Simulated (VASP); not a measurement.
# WSeS (v_ha.b) in VASP: single point with PBEsol+D4

Aim: the single point of WSeS (v_ha.b) with PBEsol+D4.

Program: VASP 6.6.1. These are calculated values, not measurements. Logs are shortened: lines on timing, memory, paths and dates and some standing lists are left out, and cuts for length are marked.

## (1) The cell of the first run

The cell holds a slab with vacuum, 3 atoms: a = 3.131 Å, b = 3.131 Å, c = 24.540 Å, α = 90.00°, β = 90.00°, γ = 120.00°.

## (2) Single point, PBEsol+D4

The input, INCAR:

```
SYSTEM = WSeS
ALGO = Normal
DIPOL = 0.5 0.5 0.622
EDIFF = 1E-6
ENCUT = 400
GGA = PS
GGA_COMPAT = .FALSE.
IDIPOL = 3
ISIF = 2
ISMEAR = 0
IVDW = 13
LASPH = .TRUE.
LCHARG = .FALSE.
LDIPOL = .TRUE.
LREAL = .FALSE.
LWAVE = .FALSE.
NBANDS = 20
NELM = 120
NELMDL = -8
PREC = Accurate
SIGMA = 0.04
```

The input, KPOINTS:

```
k-points
0
G
  12 12 1
  0 0 0
```

The input, POSCAR:

```
WSeS
1.0
    3.1307378297      0.0000000000      0.0000000000
   -1.5653689148      2.7112984931      0.0000000000
    0.0000000000      0.0000000000     24.5400000000
S W Se
1 1 1
Direct
    0.3333333333      0.6666666667      0.5561093013
    0.6666666667      0.3333333333      0.6196661979
    0.3333333333      0.6666666667      0.6902909852
```

Potentials or basis: VASP PAW PBE potentials, release 64 (S, W_sv, Se).

The run is started by

```
> cat potpaw_PBE.64/S/POTCAR potpaw_PBE.64/W_sv/POTCAR potpaw_PBE.64/Se/POTCAR > POTCAR
> mpirun -np 1 vasp_std > vasp.out
```

OUTCAR:

```text
SYSTEM = WSeS
   EDIFF = 1E-6
   ENCUT = 400
   GGA = PS
   ISIF = 2
   ISMEAR = 0
   IVDW = 13
   LASPH = .TRUE.
   LREAL = .FALSE.
   NELM = 120
   NELMDL = -8
   PREC = Accurate

 ion  position               nearest neighbor table
   1  0.333  0.667  0.556-   2 2.39   2 2.39   2 2.39
   2  0.667  0.333  0.620-   1 2.39   1 2.39   1 2.39   3 2.50   3 2.50   3 2.50
   3  0.333  0.667  0.690-   2 2.50   2 2.50   2 2.50

  LATTYP: Found a hexagonal cell.
 ALAT       =     3.1307378297
 C/A-ratio  =     7.8384078562

  Lattice vectors:

 A1 = (   3.1307378297,   0.0000000000,   0.0000000000)
 A2 = (  -1.5653689148,   2.7112984931,   0.0000000000)
 A3 = (   0.0000000000,   0.0000000000,  24.5400000000)

Analysis of symmetry for initial positions (statically):
=====================================================================
 Subroutine PRICEL returns:
 Original cell was already a primitive cell.

 Routine SETGRP: Setting up the symmetry group for a
 hexagonal supercell.

 Subroutine GETGRP returns: Found  6 space group operations
 (whereof  6 operations were pure point group operations)
 out of a pool of 24 trial point group operations.

The static configuration has the point symmetry C_3v.

Analysis of symmetry for dynamics (positions and initial velocities):
=====================================================================
 Subroutine PRICEL returns:
 Original cell was already a primitive cell.

 Routine SETGRP: Setting up the symmetry group for a
 hexagonal supercell.

 Subroutine GETGRP returns: Found  6 space group operations
 (whereof  6 operations were pure point group operations)
 out of a pool of 24 trial point group operations.

The dynamic configuration has the point symmetry C_3v.

 Subroutine INISYM returns: Found  6 space group operations
 (whereof  6 operations are pure point group operations),
 and found     1 'primitive' translations

----------------------------------------------------------------------------------------

                                     Primitive cell

  volume of cell :     208.3045

  direct lattice vectors                    reciprocal lattice vectors
     3.130737830  0.000000000  0.000000000     0.319413523  0.184413484  0.000000000
    -1.565368915  2.711298493  0.000000000     0.000000000  0.368826967  0.000000000
     0.000000000  0.000000000 24.540000000     0.000000000  0.000000000  0.040749796

  length of vectors
     3.130737830  3.130737830 24.540000000     0.368826967  0.368826967  0.040749796

  position of ions in fractional coordinates (direct lattice)
     0.333333333  0.666666667  0.556109301
     0.666666667  0.333333333  0.619666198
     0.333333333  0.666666667  0.690290985

  ion indices of the primitive-cell ions
   primitive index   ion index
                 1           1
                 2           2
                 3           3

----------------------------------------------------------------------------------------

 KPOINTS: k-points

Automatic generation of k-mesh.
 Grid dimensions read from file:
 generate k-points for:   12   12    1

 Generating k-lattice:

  Cartesian coordinates                     Fractional coordinates (reciprocal lattice)
     0.026617794  0.015367790  0.000000000     0.083333333 -0.000000000  0.000000000
     0.000000000  0.030735581  0.000000000     0.000000000  0.083333333  0.000000000
     0.000000000  0.000000000  0.040749796     0.000000000  0.000000000  1.000000000

  Length of vectors
     0.030735581  0.030735581  0.040749796

  Shift w.r.t. Gamma in fractional coordinates (k-lattice)
     0.000000000  0.000000000  0.000000000

 Subroutine IBZKPT returns following result:
 ===========================================

 Found     19 irreducible k-points:

 Following reciprocal coordinates:
            Coordinates               Weight
  0.000000  0.000000  0.000000      1.000000
  0.083333  0.000000  0.000000      6.000000
  0.166667 -0.000000  0.000000      6.000000
  0.250000  0.000000  0.000000      6.000000
  0.333333 -0.000000  0.000000      6.000000
  0.416667  0.000000  0.000000      6.000000
[... 11 lines left out ...]
  0.333333  0.250000  0.000000     12.000000
  0.333333  0.333333  0.000000      2.000000
   k-points           NKPTS =     19   k-points in BZ     NKDIM =     19   number of bands    NBANDS=     20
   number of dos      NEDOS =    301   number of ions     NIONS =      3
   total plane-waves  NPLWV =  64000
   dimension x,y,z NGX =    20 NGY =   20 NGZ =  160
   dimension x,y,z NGXF=    40 NGYF=   40 NGZF=  320
   ions per type =               1   1   1
   NGX,Y,Z   is equivalent  to a cutoff of  10.62, 10.62, 10.84 a.u.
   NGXF,Y,Z  is equivalent  to a cutoff of  21.24, 21.24, 21.68 a.u.
 SYSTEM =  WSeS
   PREC   = accura    normal or accurate (medium, high low for compatibility)
   ISTART =      0    job   : 0-new  1-cont  2-samecut
   ICHARG =      2    charge: 1-file 2-atom 10-const
   ISPIN  =      1    spin polarized calculation?
   LNONCOLLINEAR =      F non collinear calculations
   LSORBIT =      F    spin-orbit coupling
   LASPH  =      T    aspherical Exc in radial PAW
   ENCUT  =  400.0 eV  29.40 Ry    5.42 a.u.   5.11  5.11 40.02*2*pi/ulx,y,z
   NELM   =    120;   NELMIN=  2; NELMDL= -8     # of ELM steps
   EDIFF  = 0.1E-05   stopping-criterion for ELM
   LREAL  =      F    real-space projection
   EDIFFG = 0.1E-04   stopping-criterion for IOM
   NSW    =      0    number of steps for IOM
   IBRION =     -1    ionic relax: 0-MD 1-quasi-New 2-CG
   NFREE  =      0    steps in history (QN), initial steepest desc. (CG)
   ISIF   =      2    stress and relaxation
   ISYM   =      2    0-nonsym 1-usesym 2-fastsym
   POTIM  = 0.5000    time-step for ionic-motion
   TEBEG  =    0.0;   TEEND  =   0.0 temperature during run
   PSTRESS=    0.0 pullay stress
   NELECT =      26.0000    total number of electrons
   NUPDOWN=      -1.0000    fix difference up-down
   EMIN   =  10.00;   EMAX   =-10.00  energy-range for DOS
   EFERMI =   0.00;   METHOD = LEGACY
   ISMEAR =     0;   SIGMA  =   0.04  broadening in eV -4-tet -1-fermi 0-gaus
   EFERMI_NEDOS =   21; number of points for ismear=-14 and -15
   IALGO  =     38    algorithm
   IMIX   =      4    mixing-type and parameters
     AMIX     =   0.40;   BMIX     =  1.00
     AMIX_MAG =   1.60;   BMIX_MAG =  1.00
  volume/ion in A,a.u.               =      69.43       468.57
  Fermi-wavevector in a.u.,A,eV,Ry     =   0.818150  1.546080  9.107330  0.669370
  Thomas-Fermi vector in A             =   1.928726
   LORBIT       =      0    0 simple, 1 ext, 2 COOP (PROOUT), +10 PAW based schemes
   GGA     = PS    functional components
   LHFCALC =     F    Hartree Fock is set to
   AEXX    =    0.0000 exact exchange contribution
   IVDW    =    13    specifies the selected vdW correction
   LEPSILON=     F    determine dielectric tensor
   LRPA    =     F    only Hartree local field effects (RPA)
 non-spin polarized calculation
 Gauss-broadening in eV      SIGMA  =   0.04
  energy-cutoff  :      400.00
  volume of cell :      208.30
 maximum number of plane-waves:      3809
   NGX = 11   NGY = 11   NGZ = 81

 dipolmoment           0.000000      0.000000      0.000019 electrons x Angstroem

 number of electron      26.0000003 magnetization

 dipolmoment           0.000000      0.000000     -0.032772 electrons x Angstroem

 Free energy of the ion-electron system (eV)
  ---------------------------------------------------
  ext. energy  EPLUGINS =         0.00000000
  ---------------------------------------------------
  free energy    TOTEN  =       -24.15376024 eV

  energy without entropy =      -24.15376024  energy(sigma->0) =      -24.15376024

 E-fermi :  -1.8690     XC(G=0):  -3.3347

 val. band max:       -2.1972341251   @ k =   0.3333   0.3333   0.0000
 cond. band min:      -0.4921083609   @ k =   0.1667   0.1667   0.0000
 fundamental gap:      1.7051257642
 Fermi energy:        -1.8690112057

 k-point     1 :       0.0000    0.0000    0.0000
  band No.  band energies     occupation
      1     -75.9895      2.00000
      2     -40.3261      2.00000
      3     -40.0591      2.00000
      4     -40.0591      2.00000
      5     -17.3723      2.00000
      6     -15.8038      2.00000
[... 12 lines left out ...]
     19       3.1314      0.00000
     20       3.1827      0.00000

 k-point     2 :       0.0833    0.0000    0.0000
  band No.  band energies     occupation
      1     -75.9881      2.00000
      2     -40.3210      2.00000
      3     -40.0864      2.00000
      4     -40.0654      2.00000
      5     -17.2474      2.00000
      6     -15.7437      2.00000
[... 12 lines left out ...]
     19       3.3188      0.00000
     20       3.3581      0.00000

 k-point     3 :       0.1667   -0.0000    0.0000
  band No.  band energies     occupation
      1     -75.9841      2.00000
      2     -40.3071      2.00000
      3     -40.1603      2.00000
      4     -40.0825      2.00000
      5     -16.8888      2.00000
      6     -15.5722      2.00000
[... 12 lines left out ...]
     19       3.7440      0.00000
     20       3.8010      0.00000

 k-point     4 :       0.2500    0.0000    0.0000
  band No.  band energies     occupation
      1     -75.9788      2.00000
      2     -40.2881      2.00000
      3     -40.2599      2.00000
      4     -40.1059      2.00000
      5     -16.3455      2.00000
      6     -15.3169      2.00000
[... 314 lines left out ...]
 k-point    18 :       0.3333    0.2500    0.0000
  band No.  band energies     occupation
      1     -75.9661      2.00000
      2     -40.3859      2.00000
      3     -40.2679      2.00000
      4     -40.2428      2.00000
      5     -14.6720      2.00000
      6     -14.4994      2.00000
[... 12 lines left out ...]
     19       5.5071      0.00000
     20       6.7350      0.00000

 k-point    19 :       0.3333    0.3333    0.0000
  band No.  band energies     occupation
      1     -75.9654      2.00000
      2     -40.3534      2.00000
      3     -40.3170      2.00000
      4     -40.2403      2.00000
      5     -14.5736      2.00000
      6     -14.4197      2.00000
[... 12 lines left out ...]
     19       4.9577      0.00000
     20       6.9889      0.00000

------------------------ aborting loop because EDIFF is reached ----------------------------------------

 vacuum level on the upper side and lower side of the slab       (xc-potential included)        -0.355         0.328

  DFT-D4 for vdW energy calculation

  Edisp (eV):   -0.57508

  FORCE on cell =-STRESS in cart. coord.  units (eV):
  Direction    XX          YY          ZZ          XY          YZ          ZX
  --------------------------------------------------------------------------------------
  -------------------------------------------------------------------------------------
  Total       1.92144     1.92144     0.16314     0.00000     0.00000     0.00000
  in kB      14.77878    14.77878     1.25477     0.00000     0.00000     0.00000
  external pressure =       10.27 kB  Pullay stress =        0.00 kB

 VOLUME and BASIS-vectors are now :
 -----------------------------------------------------------------------------
  energy-cutoff  :      400.00
  volume of cell :      208.30
      direct lattice vectors                 reciprocal lattice vectors
     3.130737830  0.000000000  0.000000000     0.319413523  0.184413484  0.000000000
    -1.565368915  2.711298493  0.000000000     0.000000000  0.368826967  0.000000000
     0.000000000  0.000000000 24.540000000     0.000000000  0.000000000  0.040749796

 POSITION                                       TOTAL-FORCE (eV/Angst)
 -----------------------------------------------------------------------------------
     -0.00000      1.80753     13.64692        -0.000000      0.000000     -0.030352
      1.56537      0.90377     15.20661         0.000000      0.000000     -0.047869
     -0.00000      1.80753     16.93974        -0.000000      0.000000      0.078220
 -----------------------------------------------------------------------------------
    total drift:                               -0.000000      0.000001     -0.000085

  FREE ENERGIE OF THE ION-ELECTRON SYSTEM (eV)
  ---------------------------------------------------
  free  energy   TOTEN  =       -24.7288402274 eV

  energy  without entropy=      -24.7288402274  energy(sigma->0) =      -24.72884023

 vacuum level on the upper side and lower side of the slab         2.753         3.466
```

Run time: 2.7 min. Hardware: 1 thread of AMD EPYC 7R13, shared host; peak memory 0.23 GiB.

Results:

```
Free energy                : -24.7288 eV
Largest force              : 0.078 eV/Å
Band gap on the k mesh     : 1.71 eV, indirect (least direct gap 2.19 eV)
Dispersion energy per atom : -0.192 eV
```

Forces on the atoms (eV/Å):
```
S    0.000  0.000 -0.030
W    0.000  0.000 -0.048
Se   0.000  0.000  0.078
```

Levels at points of the mesh, in eV from the valence-band top:
| k point | band 9 | band 10 | band 11 | band 12 | band 13 | band 14 | band 15 | band 16 | band 17 | band 18 |
| --- | --- | --- | --- | --- | --- | --- | --- | --- | --- | --- |
| (0.00, 0.00, 0.00) | -2.52 | -2.52 | -0.99 | -0.99 | -0.45 | 3.22 | 3.22 | 3.53 | 3.53 | 4.53 |
| (0.50, 0.00, 0.00) | -4.46 | -3.15 | -2.39 | -1.01 | -0.70 | 3.15 | 3.16 | 4.03 | 4.84 | 5.22 |

Caveat: the PAW data sets were made with another functional, which shifts forces and pressure a little; spin-orbit coupling is left out, which moves the levels of the heavy elements.
